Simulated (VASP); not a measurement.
Input of a VASP 6.6.1 run:

The input INCAR:

```
SYSTEM = La2O3
PREC = Accurate
ENCUT = 600
EDIFF = 1E-6
ISMEAR = 0
SIGMA = 0.1
LREAL = .False.
LASPH = .True.
NELM = 200
ALGO = Normal
ISIF = 2
LWAVE = .False.
LCHARG = .False.
GGA = PE
NBANDS = 28
GGA_COMPAT = .False.
LMAXMIX = 6
```

Contents of KPOINTS:

```
regular mesh
0
Gamma
  6 6 4
  0 0 0
```

POSCAR

```
La2O3
1.0
    3.8736541860      0.0217993202      0.0048694832
   -1.9274840559      3.3412886006      0.0537576097
    0.0094329162     -0.0236618134      6.2359694710
La O
2 3
Direct
    0.6883649193      0.3251209382      0.7540865099
    0.3326011293      0.6527614857      0.2462559574
    0.6511891085      0.3024053891      0.3640995242
    0.3369876743      0.6556431546      0.6442065901
    0.0054096953     -0.0046065446     -0.0023830261
```

Potentials or basis: VASP PAW PBE potentials, release 64 (La, O).

The run is started by

```bash
$ cat potpaw_PBE.64/La/POTCAR potpaw_PBE.64/O/POTCAR > POTCAR
$ mpirun -np 1 vasp_std > vasp.out
```

What does it give for the largest force?

0.721 eV/Å.

Predict the pressure.

3.6 GPa.

Forces in eV/Å, atoms in the order of the input:
```
La  -0.423 -0.179 -0.043
La  -0.066 -0.182  0.246
O    0.279  0.491 -0.449
O    0.221  0.007 -0.012
O   -0.012 -0.136  0.257
```

Caveat: the cell stands under pressure.

Time and hardware: the PBE single point behind this (5 atoms in its input) took 6.3 min of wall time on one MPI rank of virtual AMD Turin. The host was shared, so the time is rough.
